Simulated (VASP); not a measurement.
# HgPd (P4/mmm) in VASP: a series of runs

HgPd is run at these levels: LDA; tasks: vibrations by perturbation theory.

All numbers are computed with VASP 6.6.1; they aren't measurements. Logs are shortened: lines on timing, memory, paths and dates and some standing lists are left out, and cuts for length are marked.

### Step 1. The cell of the first run

The structure is tetragonal, space group P4/mmm (No. 123). The conventional cell has a = 2.992 Å, b = 2.992 Å, c = 3.675 Å, α = 90.00°, β = 90.00°, γ = 90.00°. Hg (site symmetry 4/mmm) has 8 Pd at 2.80 Å and 6 Hg at 2.99 to 3.68 Å within 3.7 Å. Within 3.7 Å of Pd (site symmetry 4/mmm) lie 8 Hg at 2.80 Å and 6 Pd at 2.99 to 3.68 Å.

### Step 2. Vibrations by perturbation theory, LDA

The input, INCAR:

```
SYSTEM = HgPd
ALGO = Fast
EDIFF = 1E-8
ENCUT = 520
IBRION = 8
ISIF = 2
ISMEAR = -1
LASPH = .True.
LCHARG = .False.
LREAL = .False.
LWAVE = .False.
NELM = 60
NSW = 1
PREC = Accurate
SIGMA = 0.15
```

The input, KPOINTS:

```
k-points
0
Gamma
  14 14 12
  0 0 0
```

The input, POSCAR:

```
HgPd
1.0
    2.9915768299      0.0000000000      0.0000000000
    0.0000000000      2.9915768299      0.0000000000
    0.0000000000      0.0000000000      3.6754770041
Hg Pd
1 1
Direct
    0.0000000000      0.0000000000      0.0000000000
    0.5000000000      0.5000000000      0.5000000000
```

Potentials or basis: VASP PAW LDA potentials, release 64 (Hg, Pd).

Started as:

```sh
> cat potpaw_LDA.64/Hg/POTCAR potpaw_LDA.64/Pd/POTCAR > POTCAR
> mpirun -np 1 vasp_std > vasp.out
```

OUTCAR:

```text
SYSTEM = HgPd
   EDIFF = 1E-8
   ENCUT = 520
   IBRION = 8
   ISIF = 2
   ISMEAR = -1
   LASPH = .True.
   LREAL = .False.
   NELM = 60
   NSW = 1
   PREC = Accurate

 ion  position               nearest neighbor table
   1  0.000  0.000  0.000-   2 2.80   2 2.80   2 2.80   2 2.80   2 2.80   2 2.80   2 2.80   2 2.80

   2  0.500  0.500  0.500-   1 2.80   1 2.80   1 2.80   1 2.80   1 2.80   1 2.80   1 2.80   1 2.80

  LATTYP: Found a simple tetragonal cell.
 ALAT       =     2.9915768299
 C/A-ratio  =     1.2286085944

  Lattice vectors:

 A1 = (   2.9915768299,   0.0000000000,   0.0000000000)
 A2 = (   0.0000000000,   2.9915768299,   0.0000000000)
 A3 = (   0.0000000000,   0.0000000000,   3.6754770041)

Analysis of symmetry for initial positions (statically):
=====================================================================
 Subroutine PRICEL returns:
 Original cell was already a primitive cell.

 Routine SETGRP: Setting up the symmetry group for a
 simple tetragonal supercell.

 Subroutine GETGRP returns: Found 16 space group operations
 (whereof 16 operations were pure point group operations)
 out of a pool of 16 trial point group operations.

The static configuration has the point symmetry D_4h.

Analysis of symmetry for dynamics (positions and initial velocities):
=====================================================================
 Subroutine PRICEL returns:
 Original cell was already a primitive cell.

 Routine SETGRP: Setting up the symmetry group for a
 simple tetragonal supercell.

 Subroutine GETGRP returns: Found 16 space group operations
 (whereof 16 operations were pure point group operations)
 out of a pool of 16 trial point group operations.

The dynamic configuration has the point symmetry D_4h.

 Subroutine INISYM returns: Found 16 space group operations
 (whereof 16 operations are pure point group operations),
 and found     1 'primitive' translations

[... 595 lines left out ...]

 VOLUME and BASIS-vectors are now :
 -----------------------------------------------------------------------------
  energy-cutoff  :      520.00
  volume of cell :       32.89
      direct lattice vectors                 reciprocal lattice vectors
     2.991576830  0.000000000  0.000000000     0.334271876  0.000000000  0.000000000
     0.000000000  2.991576830  0.000000000     0.000000000  0.334271876  0.000000000
     0.000000000  0.000000000  3.675477004     0.000000000  0.000000000  0.272073529

 POSITION                                       TOTAL-FORCE (eV/Angst)
 -----------------------------------------------------------------------------------
      0.00000      0.00000      0.00000         0.000000      0.000000      0.000000
      1.49579      1.49579      1.83774         0.000000      0.000000      0.000000
 -----------------------------------------------------------------------------------
    total drift:                                0.000000      0.000000     -0.000000

  FREE ENERGIE OF THE ION-ELECTRON SYSTEM (eV)
  ---------------------------------------------------
  free  energy   TOTEN  =        -7.9745261900 eV

  energy  without entropy=       -7.9333138140  energy(sigma->0) =       -7.95392000

[... ionic steps 2 to 3 ...]

--------------------------------------- Ionic step        4  -------------------------------------------

------------------------ aborting loop because EDIFF is reached ----------------------------------------
[... 11 lines left out ...]
[... ionic steps 8 to 8 ...]

--------------------------------------- Ionic step        9  -------------------------------------------

 Free energy of the ion-electron system (eV)
  ---------------------------------------------------
  ---------------------------------------------------
  free energy    TOTEN  =        -0.26316279 eV

  energy without entropy =       -0.26316278

------------------------ aborting loop because EDIFF is reached ----------------------------------------

 INTERNAL STRAIN TENSOR  FOR ION    2  DIRECTION 3   (eV/Angst):
 -----------------------------------------------------------------------------
     0.00839  0.00000  0.00000
     0.00000  0.00839 -0.00000
     0.00000 -0.00000 -0.00197

 INTERNAL STRAIN TENSOR FOR ION    2 for displacements in x,y,z  (eV/Angst):
          X           Y           Z          XY          YZ          ZX
  --------------------------------------------------------------------------------
  x     0.00000     0.00000     0.00000     0.00000     0.00000     0.00000
  y     0.00000     0.00000     0.00000     0.00000     0.00000     0.00000
  z     0.00000     0.00000     0.00000     0.00000     0.00000     0.00000

 SECOND DERIVATIVES (NOT SYMMETRIZED)
 ------------------------------------
               1X          1Y          1Z          2X          2Y          2Z
  1X    -4.743648    0.000000    0.000000    4.743648    0.000000    0.000000
  1Y     0.000000   -4.743648    0.000000    0.000000    4.743648    0.000000
  1Z     0.000000    0.000000   -8.304450    0.000000    0.000000    8.304450
  2X     4.740229    0.000000    0.000000   -4.740229    0.000000    0.000000
  2Y     0.000000    4.740229    0.000000    0.000000   -4.740229    0.000000
  2Z    -0.000000    0.000000    8.299585    0.000000   -0.000000   -8.299585

 Eigenvectors and eigenvalues of the dynamical matrix
 ----------------------------------------------------

   1 f  =    5.401732 THz    33.940082 2PiTHz  180.182379 cm-1    22.339758 meV
             X         Y         Z           dx          dy          dz
      0.000000  0.000000  0.000000     0.000000   -0.000000   -0.588869
      1.495788  1.495788  1.837739    -0.000000    0.000000    0.808229
[... 21 lines left out ...]
   6 f/i=    0.000753 THz     0.004733 2PiTHz    0.025127 cm-1     0.003115 meV
             X         Y         Z           dx          dy          dz
      0.000000  0.000000  0.000000     0.000000   -0.000000   -0.808229
      1.495788  1.495788  1.837739    -0.000000    0.000000   -0.588869

--------------------------------------------------------------------------------------------------------

 ELASTIC MODULI CONTR FROM IONIC RELAXATION (kBar)
 Direction    XX          YY          ZZ          XY          YZ          ZX
 --------------------------------------------------------------------------------
 XX           0.0000      0.0000      0.0000      0.0000      0.0000      0.0000
 YY           0.0000      0.0000      0.0000      0.0000      0.0000      0.0000
 ZZ           0.0000      0.0000      0.0000      0.0000      0.0000      0.0000
 XY           0.0000      0.0000      0.0000      0.0000      0.0000      0.0000
 YZ           0.0000      0.0000      0.0000      0.0000      0.0000      0.0000
 ZX           0.0000      0.0000      0.0000      0.0000      0.0000      0.0000
 --------------------------------------------------------------------------------
```

OSZICAR:

```text
N       E                     dE             d eps       ncg     rms          rms(c)
DAV:   1     0.150642467595E+03    0.15064E+03   -0.12155E+04  7720   0.147E+03
DAV:   2    -0.567740045379E+01   -0.15632E+03   -0.14978E+03  7784   0.341E+02
DAV:   3    -0.835848499715E+01   -0.26811E+01   -0.26746E+01  9478   0.530E+01
DAV:   4    -0.836804876375E+01   -0.95638E-02   -0.95632E-02  8729   0.270E+00
[... 73 lines left out ...]
RMM:   9    -0.263162776772E+00    0.93714E-06   -0.17593E-08 12252   0.203E-04    0.976E-06
RMM:  10    -0.263162805953E+00   -0.29182E-07   -0.24962E-08 12588   0.993E-05    0.348E-06
RMM:  11    -0.263162795890E+00    0.10063E-07   -0.56123E-08 11493   0.844E-05    0.996E-07
RMM:  12    -0.263162785979E+00    0.99105E-08   -0.28233E-08 10411   0.813E-05    0.152E-07
 Linear response finished
```

It took 18 min on 1 thread of Intel Xeon 8259CL, shared host; peak memory 0.8 GiB.

What came out:

```
Highest phonon frequency at Γ : 180 cm⁻¹
```

Phonon frequencies in cm⁻¹ (negative: imaginary):
```tsv
q point	frequencies
(0.000, 0.000, 0.000)	0 0 0 136 136 180
```

Caveat: the cell stands under pressure or tension, which shifts response properties; spin-orbit coupling is left out, which moves the levels of the heavy elements.

### Step 3. Vibrations by perturbation theory, LDA (16.78 Å³/atom)

This run uses another cell than the first one, of 16.78 Å³/atom.

The input, INCAR:

```
  PREC = Accurate
  ENCUT = 520
  EDIFF = 1E-8
  ISMEAR = -1
  SIGMA = 0.15
  LREAL = False
  LASPH = True
  NELM = 80
  ALGO = Normal
  ISIF = 2
  LWAVE = False
  LCHARG = False
  NBANDS = 18
  IBRION = 8
  NSW = 1
```

The input, KPOINTS:

```
regular mesh
0
Gamma
  14 14 12
```

The input, POSCAR:

```
HgPd
1.0
    3.0127427987      0.0000000000      0.0000000000
    0.0000000000      3.0127427987      0.0000000000
    0.0000000000      0.0000000000      3.6964947129
Hg Pd
1 1
Direct
    0.0000000000      0.0000000000      0.0000000000
    0.5000000000      0.5000000000      0.5000000000
```

Potentials or basis: VASP PAW LDA potentials, release 64 (Hg, Pd).

Started as:

```sh
> cat potpaw_LDA.64/Hg/POTCAR potpaw_LDA.64/Pd/POTCAR > POTCAR
> mpirun -np 1 vasp_std > vasp.out
```

OUTCAR:

```text
PREC = Accurate
   ENCUT = 520
   EDIFF = 1E-8
   ISMEAR = -1
   LREAL = False
   LASPH = True
   NELM = 80
   ISIF = 2
   IBRION = 8
   NSW = 1

 ion  position               nearest neighbor table
   1  0.000  0.000  0.000-   2 2.82   2 2.82   2 2.82   2 2.82   2 2.82   2 2.82   2 2.82   2 2.82

   2  0.500  0.500  0.500-   1 2.82   1 2.82   1 2.82   1 2.82   1 2.82   1 2.82   1 2.82   1 2.82

  LATTYP: Found a simple tetragonal cell.
 ALAT       =     3.0127427987
 C/A-ratio  =     1.2269532980

  Lattice vectors:

 A1 = (   3.0127427987,   0.0000000000,   0.0000000000)
 A2 = (   0.0000000000,   3.0127427987,   0.0000000000)
 A3 = (   0.0000000000,   0.0000000000,   3.6964947129)

Analysis of symmetry for initial positions (statically):
=====================================================================
 Subroutine PRICEL returns:
 Original cell was already a primitive cell.

 Routine SETGRP: Setting up the symmetry group for a
 simple tetragonal supercell.

[... 742 lines left out ...]
 INTERNAL STRAIN TENSOR  FOR ION    2  DIRECTION 3   (eV/Angst):
 -----------------------------------------------------------------------------
     0.00837  0.00000  0.00000
     0.00000  0.00837 -0.00000
     0.00000  0.00000 -0.00179

 INTERNAL STRAIN TENSOR FOR ION    2 for displacements in x,y,z  (eV/Angst):
          X           Y           Z          XY          YZ          ZX
  --------------------------------------------------------------------------------
  x     0.00000     0.00000     0.00000     0.00000     0.00000     0.00000
  y     0.00000     0.00000     0.00000     0.00000     0.00000     0.00000
  z     0.00000     0.00000     0.00000     0.00000     0.00000     0.00000

 SECOND DERIVATIVES (NOT SYMMETRIZED)
 ------------------------------------
               1X          1Y          1Z          2X          2Y          2Z
  1X    -4.257354    0.000000    0.000000    4.257354    0.000000    0.000000
  1Y     0.000000   -4.257354    0.000000    0.000000    4.257354    0.000000
  1Z    -0.000000    0.000000   -7.430882    0.000000   -0.000000    7.430882
  2X     4.251307    0.000000    0.000000   -4.251307    0.000000    0.000000
  2Y     0.000000    4.251307    0.000000    0.000000   -4.251307    0.000000
  2Z     0.000000   -0.000000    7.435672   -0.000000    0.000000   -7.435672

 Eigenvectors and eigenvalues of the dynamical matrix
 ----------------------------------------------------

   1 f  =    5.111782 THz    32.118275 2PiTHz  170.510702 cm-1    21.140623 meV
             X         Y         Z           dx          dy          dz
      0.000000  0.000000  0.000000    -0.000000    0.000000   -0.588632
      1.506371  1.506371  1.848247     0.000000   -0.000000    0.808401
[... 21 lines left out ...]
   6 f/i=    0.001308 THz     0.008218 2PiTHz    0.043630 cm-1     0.005409 meV
             X         Y         Z           dx          dy          dz
      0.000000  0.000000  0.000000    -0.571421   -0.571421    0.000000
      1.506371  1.506371  1.848247    -0.416507   -0.416507    0.000000

--------------------------------------------------------------------------------------------------------

 ELASTIC MODULI CONTR FROM IONIC RELAXATION (kBar)
 Direction    XX          YY          ZZ          XY          YZ          ZX
 --------------------------------------------------------------------------------
 XX           0.0000      0.0000      0.0000      0.0000      0.0000      0.0000
 YY           0.0000      0.0000      0.0000      0.0000      0.0000      0.0000
 ZZ           0.0000      0.0000      0.0000      0.0000      0.0000      0.0000
 XY           0.0000      0.0000      0.0000      0.0000      0.0000      0.0000
 YZ           0.0000      0.0000      0.0000      0.0000      0.0000      0.0000
 ZX           0.0000      0.0000      0.0000      0.0000      0.0000      0.0000
 --------------------------------------------------------------------------------
```

OSZICAR:

```text
N       E                     dE             d eps       ncg     rms          rms(c)
DAV:   1     0.150213319172E+03    0.15021E+03   -0.11854E+04  9272   0.122E+03
DAV:   2    -0.534967621007E+01   -0.15556E+03   -0.14710E+03  9360   0.299E+02
[... 70 lines left out ...]
RMM:   8    -0.263276736120E+00    0.35761E-05   -0.13383E-08 15705   0.254E-04    0.801E-05
RMM:   9    -0.263275855259E+00    0.88086E-06   -0.11641E-08 15808   0.134E-04    0.129E-05
RMM:  10    -0.263275959676E+00   -0.10442E-06   -0.17166E-08 16264   0.591E-05    0.450E-06
RMM:  11    -0.263275933603E+00    0.26073E-07   -0.46780E-08 14961   0.413E-05    0.121E-06
RMM:  12    -0.263275922650E+00    0.10954E-07   -0.94240E-09 15030   0.373E-05    0.211E-07
RMM:  13    -0.263275923198E+00   -0.54870E-09   -0.12473E-08 14298   0.362E-05    0.104E-07
 Linear response finished
```

stdout:

```text
POSCAR found type information on POSCAR HgPd
 POSCAR found :  2 types and       2 ions
 scaLAPACK will be used
 LDA part: xc-table for (Slater(with rela. corr.)+CA(PZ))
 , standard interpolation
 POSCAR, INCAR and KPOINTS ok, starting setup
 FFT: planning ... GRIDC
 FFT: planning ... GRID_SOFT
 FFT: planning ... GRID
 WAVECAR not read
 entering main loop
 Linear response reoptimize wavefunctions to high precision
 Linear response DOF=           4
 Linear response progress:
 first order change of Fermi-energy  -0.27217E-03
 force on displaced ion       1 direction 1 :  -4.257   0.000   0.000
 Linear response progress:
 first order change of Fermi-energy  -0.35318E-03
 force on displaced ion       1 direction 3 :   0.000  -0.000  -7.431
 Linear response progress:
 first order change of Fermi-energy   0.11700E-02
 force on displaced ion       2 direction 1 :  -4.251   0.000   0.000
 Linear response progress:
 first order change of Fermi-energy   0.86083E-03
 force on displaced ion       2 direction 3 :   0.000   0.000  -7.436
 Linear response finished
```

Wall time 25 min (1 thread of Intel Xeon 8259CL, shared host); peak memory 0.89 GiB.

Results:

```yaml
Highest_phonon_frequency_at_Γ: 171 cm⁻¹
```

Phonon frequencies in cm⁻¹ (negative: imaginary):
```
              q point        frequencies
(0.000, 0.000, 0.000)  0 0 0 129 129 171
```

Caveat: the cell stands under pressure or tension, which shifts response properties; spin-orbit coupling is left out, which moves the levels of the heavy elements.
